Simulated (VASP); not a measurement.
Mg2TeBr2:

```
CELL_PARAMETERS angstrom
4.80325 0.00000 0.00000
0.00000 4.80325 0.00000
0.00000 0.00000 6.51547
ATOMIC_POSITIONS crystal
Mg 0.00000 0.50000 0.50000
Mg 0.50000 0.00000 0.50000
Te 0.00000 0.00000 0.00000
Br 0.50000 0.50000 0.24000
Br 0.50000 0.50000 0.76000
```

The cell was generated, and may not be a known phase.

```yaml
Program: VASP 6.6.1
Task: relaxation of cell and atoms
Functional: PBE
Potentials_or_basis: VASP PAW PBE potentials, release 64 (Mg, Te, Br)
Cutoff: 600 eV
k_mesh: 4 × 4 × 4
Occupations: gaussian, width 0.1 eV
Spin: no spin polarisation
```

At the start: pressure -2.7 GPa; volume 30.06 Å³/atom.

Task: Where does the relaxation end?

Result: Over 6 steps the energy falls by 43.9 meV/atom and the volume is 27.67 Å³/atom (-8.0 %); space group P4/mmm (No. 123, to 0.1 Å) before and after.

The path:
| step | energy change (eV) | largest force (eV/Å) | pressure (GPa) | volume (Å³) |
| --- | --- | --- | --- | --- |
| 1 | 0.0000 | 1.1415 | -2.73 | 150.32 |
| 2 | -0.2046 | 0.3704 | -0.51 | 139.46 |
| 3 | -0.2130 | 0.1229 | 0.18 | 137.01 |
| 4 | -0.2129 | 0.1512 | 0.10 | 137.27 |
| 5 | -0.2171 | 0.0809 | 0.02 | 137.68 |
| 6 | -0.2195 | 0.0195 | -0.10 | 138.33 |

Final structure:
```cif
data_structure
_symmetry_space_group_name_H-M 'P 1'
_symmetry_Int_Tables_number 1
_cell_length_a 4.6602
_cell_length_b 4.6602
_cell_length_c 6.3694
_cell_angle_alpha 90.000
_cell_angle_beta 90.000
_cell_angle_gamma 90.000
_cell_volume 138.33
loop_
_atom_site_label
_atom_site_type_symbol
_atom_site_fract_x
_atom_site_fract_y
_atom_site_fract_z
_atom_site_occupancy
Mg1 Mg 0.00000 0.50000 0.50000 1
Mg2 Mg 0.50000 0.00000 0.50000 1
Te1 Te 0.00000 0.00000 0.00000 1
Br1 Br 0.50000 0.50000 0.25324 1
Br2 Br 0.50000 0.50000 0.74676 1
```

The PBE cell relaxation behind this (5 atoms in its input) needed 2.2 min of wall time on one MPI rank of Intel Xeon 6975P-C (Granite Rapids). The command was `mpirun -np 1 vasp_std > vasp.out`. The host was shared with other jobs, which can slow a run.
